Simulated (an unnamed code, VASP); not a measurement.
**Two plane-wave programs on NbC**

```
CELL_PARAMETERS angstrom
0.00000 2.22495 2.22495
2.22495 0.00000 2.22495
2.22495 2.22495 0.00000
ATOMIC_POSITIONS crystal
Nb 0.00000 0.00000 0.00000
C 0.50000 0.50000 0.50000
```

Alike in both runs: functional PBEsol; k mesh 11 × 11 × 11; no spin polarisation.

The unnamed code relaxed the structure, and its values are those at the end. VASP's run is a single point on that final structure, the one shown.

|  | VASP | unnamed code |
| --- | --- | --- |
| version | VASP 6.6.1 | unnamed code |
| potentials or method | VASP PAW PBE potentials, release 64 (Nb_sv, C), cutoff 600 eV | plane waves, PAW |
| occupations | methfessel-paxton of order 1, width 0.1 eV | cold |
| valence electrons in the cell | 17 | 17 |

VASP gave:

* pressure (GPa): -0.5

**Question.** Estimate the unnamed code's values.

**Answer.** Pressure (GPa): 0.0.

VASP's potentials were made for PBE, not for PBEsol.

Cost of the runs:

- unnamed code: 3.8 s of wall time on 1 thread of an Arm Neoverse V1.

Each time is that of a single run on a host shared with other jobs, which can slow it. The unnamed code's time covers its whole relaxation, of 4 steps. The unnamed code was a development build.
